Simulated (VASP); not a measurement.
# SnTe (Fm-3m) in VASP: a series of runs

The runs below take SnTe through single point, with r2SCAN.

Program: VASP 6.6.1. These are calculated values, not measurements. Logs are shortened: lines on timing, memory, paths and dates and some standing lists are left out, and cuts for length are marked.

### 1 The cell of the first run

The structure is cubic, space group Fm-3m (No. 225). The conventional cell has a = 6.368 Å, b = 6.368 Å, c = 6.368 Å, α = 90.00°, β = 90.00°, γ = 90.00°. Sn (site symmetry m-3m) has 6 Te at 3.18 Å within 4.2 Å. Te (site symmetry m-3m) has 6 Sn at 3.18 Å within 4.2 Å.

### 2 Single point, r2SCAN

File POSCAR:

```
SnTe
1.0
    6.3684889463      0.0000000000      0.0000000000
    0.0000000000      6.3684889463      0.0000000000
    0.0000000000      0.0000000000      6.3684889463
Sn Te
4 4
Direct
    0.0000000000      0.0000000000      0.0000000000
    0.0000000000      0.5000000000      0.5000000000
    0.5000000000      0.0000000000      0.5000000000
    0.5000000000      0.5000000000      0.0000000000
    0.5000000000      0.5000000000      0.5000000000
    0.0000000000      0.0000000000      0.5000000000
    0.0000000000      0.5000000000      0.0000000000
    0.5000000000      0.0000000000      0.0000000000
```

File INCAR.step1:

```
ALGO     = Normal         # electronic algorithm
EDIFF    = 1E-5           # SCF threshold, eV
ENCUT    = 550            # plane-wave cutoff, eV
GGA      = PE             # functional
GGA_COMPAT= F            
ISMEAR   = 1              # smearing method
LASPH    = T              # aspherical terms in the spheres
LCHARG   = F              # write CHGCAR
LREAL    = F              # projectors in reciprocal space
LWAVE    = T              # write WAVECAR
NBANDS   = 50             # bands
NELM     = 120            # most SCF steps
PREC     = Accurate       # precision mode
SIGMA    = 0.01           # smearing width, eV
```

File INCAR.step2:

```
ALGO     = Normal         # electronic algorithm
EDIFF    = 1E-6           # SCF threshold, eV
ENCUT    = 550            # plane-wave cutoff, eV
GGA_COMPAT= F            
ISIF     = 2              # what is computed and relaxed
ISMEAR   = 1              # smearing method
ISTART   = 1            
LASPH    = T              # aspherical terms in the spheres
LCHARG   = F              # write CHGCAR
LMIXTAU  = T            
LREAL    = F              # projectors in reciprocal space
LWAVE    = F              # write WAVECAR
METAGGA  = R2SCAN         # meta-GGA
NBANDS   = 50             # bands
NELM     = 120            # most SCF steps
PREC     = Accurate       # precision mode
SIGMA    = 0.01           # smearing width, eV
```

File KPOINTS:

```
k-points
0
Gamma
  4 4 4
```

Potentials or basis: VASP PAW PBE potentials, release 64 (Sn_d, Te).

The run is started by

```sh
$ cat potpaw_PBE.64/Sn_d/POTCAR potpaw_PBE.64/Te/POTCAR > POTCAR
$ cp INCAR.step1 INCAR
$ mpirun -np 1 vasp_std > vasp.out
$ cp INCAR.step2 INCAR
$ mpirun -np 1 vasp_std > vasp.out
```

OUTCAR:

```text
EDIFF = 1E-6
   ENCUT = 550
   ISIF = 2
   ISMEAR = 1
   ISTART = 1
   LASPH = T
   LREAL = F
   METAGGA = R2SCAN
   NELM = 120
   PREC = Accurate

 ion  position               nearest neighbor table
   1  0.000  0.000  0.000-   6 3.18   7 3.18   8 3.18   6 3.18   7 3.18   8 3.18
   2  0.000  0.500  0.500-   5 3.18   6 3.18   7 3.18   7 3.18   6 3.18   5 3.18
   3  0.500  0.000  0.500-   5 3.18   6 3.18   8 3.18   8 3.18   5 3.18   6 3.18
   4  0.500  0.500  0.000-   5 3.18   7 3.18   8 3.18   5 3.18   8 3.18   7 3.18
   5  0.500  0.500  0.500-   2 3.18   3 3.18   4 3.18   4 3.18   3 3.18   2 3.18
   6  0.000  0.000  0.500-   1 3.18   2 3.18   3 3.18   1 3.18   2 3.18   3 3.18
   7  0.000  0.500  0.000-   1 3.18   2 3.18   4 3.18   2 3.18   1 3.18   4 3.18
   8  0.500  0.000  0.000-   1 3.18   3 3.18   4 3.18   3 3.18   4 3.18   1 3.18

  LATTYP: Found a simple cubic cell.
 ALAT       =     6.3684889463

  Lattice vectors:

 A1 = (   6.3684889463,   0.0000000000,   0.0000000000)
 A2 = (   0.0000000000,   6.3684889463,   0.0000000000)
 A3 = (   0.0000000000,   0.0000000000,   6.3684889463)

Analysis of symmetry for initial positions (statically):
=====================================================================
 Subroutine PRICEL returns following result:

  LATTYP: Found a face centered cubic cell.
 ALAT       =     6.3684889463

  Lattice vectors:

 A1 = (   3.1842444732,  -3.1842444732,   0.0000000000)
 A2 = (   3.1842444732,   0.0000000000,   3.1842444732)
 A3 = (   0.0000000000,  -3.1842444732,   3.1842444732)

   4 primitive cells build up your supercell.

 Routine SETGRP: Setting up the symmetry group for a
 simple cubic supercell.

 Subroutine GETGRP returns: Found 48 space group operations
 (whereof 48 operations were pure point group operations)
 out of a pool of 48 trial point group operations.

The static configuration has the point symmetry O_h .

Analysis of symmetry for dynamics (positions and initial velocities):
=====================================================================
 Subroutine PRICEL returns following result:

  LATTYP: Found a face centered cubic cell.
 ALAT       =     6.3684889463

  Lattice vectors:

[... 98 lines left out ...]
   EDIFF  = 0.1E-05   stopping-criterion for ELM
   LREAL  =      F    real-space projection
   EDIFFG = 0.1E-04   stopping-criterion for IOM
   NSW    =      0    number of steps for IOM
   IBRION =     -1    ionic relax: 0-MD 1-quasi-New 2-CG
   NFREE  =      0    steps in history (QN), initial steepest desc. (CG)
   ISIF   =      2    stress and relaxation
   ISYM   =      2    0-nonsym 1-usesym 2-fastsym
   POTIM  = 0.5000    time-step for ionic-motion
   TEBEG  =    0.0;   TEEND  =   0.0 temperature during run
   PSTRESS=    0.0 pullay stress
   NELECT =      80.0000    total number of electrons
   NUPDOWN=      -1.0000    fix difference up-down
   EMIN   =  10.00;   EMAX   =-10.00  energy-range for DOS
   EFERMI =   0.00;   METHOD = LEGACY
   ISMEAR =     1;   SIGMA  =   0.01  broadening in eV -4-tet -1-fermi 0-gaus
   EFERMI_NEDOS =   21; number of points for ismear=-14 and -15
   IALGO  =     38    algorithm
   IMIX   =      4    mixing-type and parameters
     AMIX     =   0.40;   BMIX     =  1.00
     AMIX_MAG =   1.60;   BMIX_MAG =  1.00
  volume/ion in A,a.u.               =      32.29       217.88
  Fermi-wavevector in a.u.,A,eV,Ry     =   1.107648  2.093151 16.692771  1.226884
  Thomas-Fermi vector in A             =   2.244165
   LORBIT       =      0    0 simple, 1 ext, 2 COOP (PROOUT), +10 PAW based schemes
   METAGGA = R2SCAN    functional components
   LHFCALC =     F    Hartree Fock is set to
   AEXX    =    0.0000 exact exchange contribution
   IVDW    =     0    specifies the selected vdW correction
   LEPSILON=     F    determine dielectric tensor
   LRPA    =     F    only Hartree local field effects (RPA)
 non-spin polarized calculation
 Methfessel and Paxton  Order N= 1 SIGMA  =   0.01
  energy-cutoff  :      550.00
  volume of cell :      258.29
 maximum number of plane-waves:      7624
 NGX is ok and might be reduce to    50

 number of electron      80.0000052 magnetization

 Free energy of the ion-electron system (eV)
  ---------------------------------------------------
  ext. energy  EPLUGINS =         0.00000000
  ---------------------------------------------------
  free energy    TOTEN  =      -202.73252983 eV

  energy without entropy =     -202.73252983  energy(sigma->0) =     -202.73252983

 E-fermi :   6.6914     XC(G=0):  -9.9159

 val. band max:        6.6267079538   @ k =   0.5000   0.5000   0.5000
 cond. band min:       6.7572933049   @ k =   0.5000   0.5000   0.5000
 fundamental gap:      0.1305853511
 Fermi energy:         6.6914461327

 k-point     1 :       0.0000    0.0000    0.0000
  band No.  band energies     occupation
      1     -16.1472      2.00000
      2     -16.1472      2.00000
      3     -16.1472      2.00000
      4     -16.1299      2.00000
      5     -16.1299      2.00000
      6     -16.1256      2.00000
[... 519 lines left out ...]
     49       6.9512      0.00000
     50       6.9512      0.00000

------------------------ aborting loop because EDIFF is reached ----------------------------------------

  FORCE on cell =-STRESS in cart. coord.  units (eV):
  Direction    XX          YY          ZZ          XY          YZ          ZX
  --------------------------------------------------------------------------------------
  -------------------------------------------------------------------------------------
  Total        0.0133902      0.0133902      0.0133902      0.0000000     -0.0000000      0.0000000
  in kB        0.0830594      0.0830594      0.0830594      0.0000000     -0.0000000      0.0000000
  external PRESSURE =       0.0830594 kB  Pullay stress =       0.0000000 kB

 VOLUME and BASIS-vectors are now :
 -----------------------------------------------------------------------------
  energy-cutoff  :      550.00
  volume of cell :      258.29
      direct lattice vectors                 reciprocal lattice vectors
     6.368488946  0.000000000  0.000000000     0.157023119  0.000000000  0.000000000
     0.000000000  6.368488946  0.000000000     0.000000000  0.157023119  0.000000000
     0.000000000  0.000000000  6.368488946     0.000000000  0.000000000  0.157023119

 POSITION                                       TOTAL-FORCE (eV/Angst)
 -----------------------------------------------------------------------------------
      0.00000      0.00000      0.00000        -0.000000     -0.000000     -0.000000
      0.00000      3.18424      3.18424         0.000000      0.000000     -0.000000
      3.18424      0.00000      3.18424        -0.000000      0.000000      0.000000
      3.18424      3.18424      0.00000         0.000000      0.000000      0.000000
      3.18424      3.18424      3.18424        -0.000000     -0.000000      0.000000
      0.00000      0.00000      3.18424         0.000000     -0.000000     -0.000000
      0.00000      3.18424      0.00000         0.000000     -0.000000      0.000000
      3.18424      0.00000      0.00000        -0.000000     -0.000000     -0.000000
 -----------------------------------------------------------------------------------
    total drift:                                0.000000     -0.000000      0.000000

  FREE ENERGIE OF THE ION-ELECTRON SYSTEM (eV)
  ---------------------------------------------------
  free  energy   TOTEN  =      -202.7325298268 eV

  energy  without entropy=     -202.7325298268  energy(sigma->0) =     -202.73252983
```

OUTCAR.step1:

```text
EDIFF = 1E-5
   ENCUT = 550
   GGA = PE
   ISMEAR = 1
[... 766 lines left out ...]
      3.18424      3.18424      3.18424        -0.000000      0.000000     -0.000000
      0.00000      0.00000      3.18424         0.000000      0.000000     -0.000000
      0.00000      3.18424      0.00000        -0.000000      0.000000     -0.000000
      3.18424      0.00000      0.00000         0.000000      0.000000      0.000000
 -----------------------------------------------------------------------------------
    total drift:                               -0.000000     -0.000000      0.000000

  FREE ENERGIE OF THE ION-ELECTRON SYSTEM (eV)
  ---------------------------------------------------
  free  energy   TOTEN  =       -30.2245061388 eV

  energy  without entropy=      -30.2242131706  energy(sigma->0) =      -30.22440848
```

It took 16 min on 1 thread of Oxide Virtual Turin-like, shared host; peak memory 0.41 GiB.

What came out:

```
Free energy            : -202.7325 eV
Pressure               : 0.0 GPa
Band gap on the k mesh : 0.13 eV
```

Levels at points of the mesh, in eV from the valence-band top:
```tsv
k point	band 36	band 37	band 38	band 39	band 40	band 41	band 42	band 43	band 44	band 45
(0.00, 0.00, 0.00)	-3.97	-3.97	-2.40	-2.40	-2.40	2.44	2.44	2.44	3.36	3.36
(0.50, 0.00, 0.00)	-3.29	-2.18	-2.18	-1.03	-1.03	0.84	0.84	1.99	1.99	3.27
(0.50, 0.50, 0.00)	-2.22	-1.10	-1.10	-1.10	-1.10	0.84	0.84	0.84	0.84	1.18
(0.50, 0.50, 0.50)	-2.04	0.00	0.00	0.00	0.00	0.13	0.13	0.13	0.13	0.32
```

Caveat: semilocal functionals underestimate gaps, and a narrow one can read as zero; the PAW data sets were made with another functional, which shifts forces and pressure a little; spin-orbit coupling is left out, which moves the levels of the heavy elements. A k mesh can miss the band edges.

### 3 Single point, r2SCAN

POSCAR is that of step 2.

File INCAR.step1:

```
SYSTEM = SnTe
ALGO = Normal
EDIFF = 1E-5
ENCUT = 550
GGA = PE
GGA_COMPAT = .False.
ISMEAR = 1
LASPH = .True.
LCHARG = .False.
LREAL = .False.
LWAVE = .True.
NBANDS = 50
NELM = 120
PREC = Accurate
SIGMA = 0.01
```

File INCAR.step2:

```
SYSTEM = SnTe
ALGO = Normal
EDIFF = 1E-6
ENCUT = 550
GGA_COMPAT = .False.
ISIF = 2
ISMEAR = 1
ISTART = 1
LASPH = .True.
LCHARG = .False.
LMIXTAU = .True.
LREAL = .False.
LWAVE = .False.
METAGGA = R2SCAN
NBANDS = 50
NELM = 120
PREC = Accurate
SIGMA = 0.01
```

File KPOINTS:

```
k-points
0
Gamma
  4 4 4
  0 0 0
```

Potentials or basis: VASP PAW PBE potentials, release 64 (Sn_d, Te).

The run is started by

```sh
$ cat potpaw_PBE.64/Sn_d/POTCAR potpaw_PBE.64/Te/POTCAR > POTCAR
$ cp INCAR.step1 INCAR
$ mpirun -np 1 vasp_std > vasp.out
$ cp INCAR.step2 INCAR
$ mpirun -np 1 vasp_std > vasp.out
```

Run time: 15 min. Hardware: 1 thread of Oxide Virtual Turin-like, shared host; peak memory 0.4 GiB.

It converged, with:

```yaml
Free_energy: -202.7325 eV
Pressure: 0.0 GPa
Band_gap_on_the_k_mesh: 0.13 eV
```

Levels at points of the mesh, in eV from the valence-band top:
```tsv
k point	band 37	band 38	band 39	band 40	band 41	band 42	band 43	band 44
(0.00, 0.00, 0.00)	-3.97	-2.40	-2.40	-2.40	2.44	2.44	2.44	3.36
(0.50, 0.00, 0.00)	-2.18	-2.18	-1.03	-1.03	0.84	0.84	1.99	1.99
(0.50, 0.50, 0.00)	-1.10	-1.10	-1.10	-1.10	0.84	0.84	0.84	0.84
(0.50, 0.50, 0.50)	0.00	0.00	0.00	0.00	0.13	0.13	0.13	0.13
```

Caveat: semilocal functionals underestimate gaps, and a narrow one can read as zero; the PAW data sets were made with another functional, which shifts forces and pressure a little; spin-orbit coupling is left out, which moves the levels of the heavy elements.
